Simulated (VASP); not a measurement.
# Al3C in VASP: single point with PBE

Aim: the single point of Al3C with PBE.

Program: VASP 6.6.1. These are calculated values, not measurements. Logs are shortened: lines on timing, memory, paths and dates and some standing lists are left out, and cuts for length are marked.

### 1 The cell of the first run

The cell holds a slab with vacuum, 4 atoms: a = 2.857 Å, b = 2.857 Å, c = 19.675 Å, α = 90.00°, β = 90.00°, γ = 90.00°.

### 2 Single point, PBE

The input, INCAR:

```
SYSTEM = Al3C
PREC     = Accurate       ! precision mode
ENCUT    = 520            ! plane-wave cutoff, eV
EDIFF    = 1E-6           ! SCF threshold, eV
ISMEAR   = 0              ! smearing method
SIGMA    = 0.1            ! smearing width, eV
LREAL    = .FALSE.        ! projectors in reciprocal space
LASPH    = .TRUE.         ! aspherical terms in the spheres
NELM     = 120            ! most SCF steps
ALGO     = Normal         ! electronic algorithm
ISIF     = 2              ! what is computed and relaxed
LWAVE    = .FALSE.        ! write WAVECAR
LCHARG   = .TRUE.         ! write CHGCAR
LDIPOL   = .TRUE.       
IDIPOL   = 3            
DIPOL    = 0.5 0.5 0.359
GGA      = PE             ! functional
LELF     = .TRUE.         ! ELF
LVHAR    = .TRUE.       
LVACPOTAV= .TRUE.       
NBANDS   = 14             ! bands
GGA_COMPAT= .FALSE.      
NELMDL   = -8
```

The input, KPOINTS:

```
Automatic mesh
0
G
  9 9 1
  0 0 0
```

The input, POSCAR:

```
Al3C
1.0
    2.8567582918      0.0000000000      0.0000000000
    0.0000000000      2.8567582918      0.0000000000
    0.0000000000      0.0000000000     19.6746954317
Al C
3 1
Direct
    0.5000000000      0.5000000000      0.2033068321
    0.0000000000      0.0000000000      0.3092728609
    0.5000000000      0.5000000000      0.4154928578
    0.6666666667      0.6666666667      0.5079394861
```

Potentials or basis: VASP PAW PBE potentials, release 64 (Al, C).

Command:

```console
$ cat potpaw_PBE.64/Al/POTCAR potpaw_PBE.64/C/POTCAR > POTCAR
$ mpirun -np 1 vasp_std > vasp.out
```

OUTCAR:

```text
SYSTEM = Al3C
   PREC = Accurate
   ENCUT = 520
   EDIFF = 1E-6
   ISMEAR = 0
   LREAL = .FALSE.
   LASPH = .TRUE.
   NELM = 120
   ISIF = 2
   GGA = PE
   NELMDL = -8

 ion  position               nearest neighbor table
   1  0.500  0.500  0.203-   2 2.90   2 2.90   2 2.90   2 2.90
   2  0.000  0.000  0.309-   1 2.90   1 2.90   1 2.90   1 2.90   3 2.91   3 2.91   3 2.91   3 2.91

   3  0.500  0.500  0.415-   4 1.94   2 2.91   2 2.91   2 2.91   2 2.91
   4  0.667  0.667  0.508-   3 1.94

  LATTYP: Found a simple tetragonal cell.
 ALAT       =     2.8567582918
 C/A-ratio  =     6.8870703861

  Lattice vectors:

 A1 = (   2.8567582918,   0.0000000000,   0.0000000000)
 A2 = (   0.0000000000,   2.8567582918,   0.0000000000)
 A3 = (   0.0000000000,   0.0000000000,  19.6746954317)

Analysis of symmetry for initial positions (statically):
=====================================================================
 Subroutine PRICEL returns:
 Original cell was already a primitive cell.

 Routine SETGRP: Setting up the symmetry group for a
 simple tetragonal supercell.

 Subroutine GETGRP returns: Found  2 space group operations
 (whereof  2 operations were pure point group operations)
 out of a pool of 16 trial point group operations.

The static configuration has the point symmetry C_1h.

Analysis of symmetry for dynamics (positions and initial velocities):
=====================================================================
 Subroutine PRICEL returns:
 Original cell was already a primitive cell.

 Routine SETGRP: Setting up the symmetry group for a
 simple tetragonal supercell.

 Subroutine GETGRP returns: Found  2 space group operations
 (whereof  2 operations were pure point group operations)
 out of a pool of 16 trial point group operations.

The dynamic configuration has the point symmetry C_1h.

 Subroutine INISYM returns: Found  2 space group operations
 (whereof  2 operations are pure point group operations),
 and found     1 'primitive' translations

----------------------------------------------------------------------------------------

                                     Primitive cell

  volume of cell :     160.5665

  direct lattice vectors                    reciprocal lattice vectors
     2.856758292  0.000000000  0.000000000     0.350047116  0.000000000  0.000000000
     0.000000000  2.856758292  0.000000000     0.000000000  0.350047116  0.000000000
     0.000000000  0.000000000 19.674695432     0.000000000  0.000000000  0.050826708

  length of vectors
     2.856758292  2.856758292 19.674695432     0.350047116  0.350047116  0.050826708

  position of ions in fractional coordinates (direct lattice)
     0.500000000  0.500000000  0.203306832
     0.000000000  0.000000000  0.309272861
     0.500000000  0.500000000  0.415492858
     0.666666667  0.666666667  0.507939486

  ion indices of the primitive-cell ions
   primitive index   ion index
                 1           1
                 2           2
                 3           3
                 4           4

----------------------------------------------------------------------------------------

 KPOINTS: Automatic mesh

Automatic generation of k-mesh.
 Grid dimensions read from file:
 generate k-points for:    9    9    1

 Generating k-lattice:

  Cartesian coordinates                     Fractional coordinates (reciprocal lattice)
     0.038894124  0.000000000  0.000000000     0.111111111  0.000000000  0.000000000
     0.000000000  0.038894124  0.000000000     0.000000000  0.111111111  0.000000000
     0.000000000  0.000000000  0.050826708     0.000000000  0.000000000  1.000000000

  Length of vectors
     0.038894124  0.038894124  0.050826708

  Shift w.r.t. Gamma in fractional coordinates (k-lattice)
     0.000000000  0.000000000  0.000000000

 Subroutine IBZKPT returns following result:
 ===========================================

 Found     25 irreducible k-points:

 Following reciprocal coordinates:
            Coordinates               Weight
  0.000000  0.000000  0.000000      1.000000
  0.111111  0.000000  0.000000      4.000000
  0.222222  0.000000  0.000000      4.000000
  0.333333  0.000000  0.000000      4.000000
  0.444444  0.000000  0.000000      4.000000
  0.111111  0.111111  0.000000      2.000000
[... 16 lines left out ...]
 -0.333333  0.444444  0.000000      4.000000
  0.444444  0.444444  0.000000      2.000000
   k-points           NKPTS =     25   k-points in BZ     NKDIM =     25   number of bands    NBANDS=     14
   number of dos      NEDOS =    301   number of ions     NIONS =      4
   total plane-waves  NPLWV =  86400
   dimension x,y,z NGX =    24 NGY =   24 NGZ =  150
   dimension x,y,z NGXF=    48 NGYF=   48 NGZF=  300
   ions per type =               3   1
   NGX,Y,Z   is equivalent  to a cutoff of  13.97, 13.97, 12.67 a.u.
   NGXF,Y,Z  is equivalent  to a cutoff of  27.93, 27.93, 25.35 a.u.
 SYSTEM =  Al3C
   PREC   = accura    normal or accurate (medium, high low for compatibility)
   ISTART =      0    job   : 0-new  1-cont  2-samecut
   ICHARG =      2    charge: 1-file 2-atom 10-const
   ISPIN  =      1    spin polarized calculation?
   LNONCOLLINEAR =      F non collinear calculations
   LSORBIT =      F    spin-orbit coupling
   LASPH  =      T    aspherical Exc in radial PAW
   ENCUT  =  520.0 eV  38.22 Ry    6.18 a.u.   5.31  5.31 36.58*2*pi/ulx,y,z
   NELM   =    120;   NELMIN=  2; NELMDL= -8     # of ELM steps
   EDIFF  = 0.1E-05   stopping-criterion for ELM
   LREAL  =      F    real-space projection
   EDIFFG = 0.1E-04   stopping-criterion for IOM
   NSW    =      0    number of steps for IOM
   IBRION =     -1    ionic relax: 0-MD 1-quasi-New 2-CG
   NFREE  =      0    steps in history (QN), initial steepest desc. (CG)
   ISIF   =      2    stress and relaxation
   ISYM   =      2    0-nonsym 1-usesym 2-fastsym
   POTIM  = 0.5000    time-step for ionic-motion
   TEBEG  =    0.0;   TEEND  =   0.0 temperature during run
   PSTRESS=    0.0 pullay stress
   NELECT =      13.0000    total number of electrons
   NUPDOWN=      -1.0000    fix difference up-down
   EMIN   =  10.00;   EMAX   =-10.00  energy-range for DOS
   EFERMI =   0.00;   METHOD = LEGACY
   ISMEAR =     0;   SIGMA  =   0.10  broadening in eV -4-tet -1-fermi 0-gaus
   EFERMI_NEDOS =   21; number of points for ismear=-14 and -15
   IALGO  =     38    algorithm
   IMIX   =      4    mixing-type and parameters
     AMIX     =   0.40;   BMIX     =  1.00
     AMIX_MAG =   1.60;   BMIX_MAG =  1.00
  volume/ion in A,a.u.               =      40.14       270.89
  Fermi-wavevector in a.u.,A,eV,Ry     =   0.708224  1.338350  6.824437  0.501582
  Thomas-Fermi vector in A             =   1.794483
   LORBIT       =      0    0 simple, 1 ext, 2 COOP (PROOUT), +10 PAW based schemes
   GGA     = PE    functional components
   LHFCALC =     F    Hartree Fock is set to
   AEXX    =    0.0000 exact exchange contribution
   IVDW    =     0    specifies the selected vdW correction
   LEPSILON=     F    determine dielectric tensor
   LRPA    =     F    only Hartree local field effects (RPA)
 non-spin polarized calculation
 Gauss-broadening in eV      SIGMA  =   0.10
  energy-cutoff  :      520.00
  volume of cell :      160.57
 maximum number of plane-waves:      4361
 NGX is ok and might be reduce to    24

 number of electron      13.0000000 magnetization

 dipolmoment           0.000000      0.000000      0.136947 electrons x Angstroem

 Free energy of the ion-electron system (eV)
  ---------------------------------------------------
  ext. energy  EPLUGINS =         0.00000000
  ---------------------------------------------------
  free energy    TOTEN  =       -14.72564367 eV

  energy without entropy =      -14.71733105  energy(sigma->0) =      -14.72148736

 E-fermi :  -0.9468     XC(G=0):  -4.8333

 val. band max:       -0.9740620809   @ k =  -0.2222   0.2222   0.0000
 cond. band min:      -0.9277238461   @ k =  -0.2222   0.3333   0.0000
 fundamental gap:      0.0463382348
 Fermi energy:        -0.9468090181

 k-point     1 :       0.0000    0.0000    0.0000
  band No.  band energies     occupation
      1     -11.9468      2.00000
      2     -10.8522      2.00000
      3      -8.5071      2.00000
      4      -5.1612      2.00000
      5      -2.6715      2.00000
      6       0.1857      0.00000
      7       1.4778      0.00000
      8       1.4782      0.00000
      9       2.7753      0.00000
     10       4.3291      0.00000
     11       5.1984      0.00000
     12       5.4774      0.00000
     13       5.4796      0.00000
     14       5.7808      0.00000

 k-point     2 :       0.1111    0.0000    0.0000
  band No.  band energies     occupation
      1     -11.7749      2.00000
      2     -10.6513      2.00000
      3      -8.3029      2.00000
      4      -4.9614      2.00000
      5      -2.5168      2.00000
      6       0.1042      0.00000
      7       0.9009      0.00000
      8       1.5365      0.00000
      9       2.4376      0.00000
     10       3.0136      0.00000
     11       4.4285      0.00000
     12       4.7267      0.00000
     13       5.6702      0.00000
     14       6.0078      0.00000
[... 343 lines left out ...]
      1      -9.0647      2.00000
      2      -5.7010      2.00000
      3      -3.9568      2.00000
      4      -3.6187      2.00000
      5      -2.5522      2.00000
      6      -1.5339      2.00000
      7      -1.4042      2.00000
      8      -0.6727      0.00011
      9       0.3023      0.00000
     10       0.7601      0.00000
     11       1.9847      0.00000
     12       2.2257      0.00000
     13       2.5708      0.00000
     14       4.0098      0.00000

 k-point    24 :       0.4444    0.4444    0.0000
  band No.  band energies     occupation
      1      -8.6656      2.00000
      2      -4.2810      2.00000
      3      -3.1265      2.00000
      4      -2.6240      2.00000
      5      -2.1892      2.00000
      6      -1.8087      2.00000
      7      -1.4889      2.00000
      8      -0.5554      0.00000
      9      -0.3206      0.00000
     10      -0.1180      0.00000
     11       0.7671      0.00000
     12       1.9492      0.00000
     13       2.0940      0.00000
     14       2.7966      0.00000

 [... further k-points ...]

------------------------ aborting loop because EDIFF is reached ----------------------------------------

  FORCE on cell =-STRESS in cart. coord.  units (eV):
  Direction    XX          YY          ZZ          XY          YZ          ZX
  --------------------------------------------------------------------------------------
  -------------------------------------------------------------------------------------
  Total       -3.2449197     -3.2449197     -0.1147622      0.5520168      0.7095048      0.7095035
  in kB      -32.3787085    -32.3787085     -1.1451286      5.5081768      7.0796360      7.0796225
  external PRESSURE =     -21.9675152 kB  Pullay stress =       0.0000000 kB

 VOLUME and BASIS-vectors are now :
 -----------------------------------------------------------------------------
  energy-cutoff  :      520.00
  volume of cell :      160.57
      direct lattice vectors                 reciprocal lattice vectors
     2.856758292  0.000000000  0.000000000     0.350047116  0.000000000  0.000000000
     0.000000000  2.856758292  0.000000000     0.000000000  0.350047116  0.000000000
     0.000000000  0.000000000 19.674695432     0.000000000  0.000000000  0.050826708

 POSITION                                       TOTAL-FORCE (eV/Angst)
 -----------------------------------------------------------------------------------
      1.42838      1.42838      4.00000         0.010119      0.010119     -0.006621
      0.00000      0.00000      6.08485         0.062211      0.062211      0.077871
      1.42838      1.42838      8.17470        -0.557134     -0.557134     -0.080785
      1.90451      1.90451      9.99355         0.484804      0.484804      0.009535
 -----------------------------------------------------------------------------------
    total drift:                               -0.000084     -0.000084     -0.000079

  FREE ENERGIE OF THE ION-ELECTRON SYSTEM (eV)
  ---------------------------------------------------
  free  energy   TOTEN  =       -14.7256436693 eV

  energy  without entropy=      -14.7173310530  energy(sigma->0) =      -14.72148736

 vacuum level on the upper side and lower side of the slab         6.316         3.280
```

Wall time 77 s (1 thread of Intel Xeon 8481C, shared host); peak memory 0.28 GiB.

Results:

| Property | Result |
| --- | --- |
| Free energy | -14.7256 eV |
| Largest force | 0.792 eV/Å |
| Band gap on the k mesh | zero (an odd number of electrons rules out a gap without spin polarisation) |

Forces on the atoms (eV/Å):
```
Al   0.010  0.010 -0.007
Al   0.062  0.062  0.078
Al  -0.557 -0.557 -0.081
C    0.485  0.485  0.010
```

Levels at points of the mesh, in eV from the Fermi level:
```
           k point  band 5  band 6  band 7  band 8  band 9  band 10
(0.00, 0.00, 0.00)   -1.72    1.13    2.42    2.43    3.72     5.28
```

The gap in the log of VASP goes by the Fermi energy; the results here count the filled bands.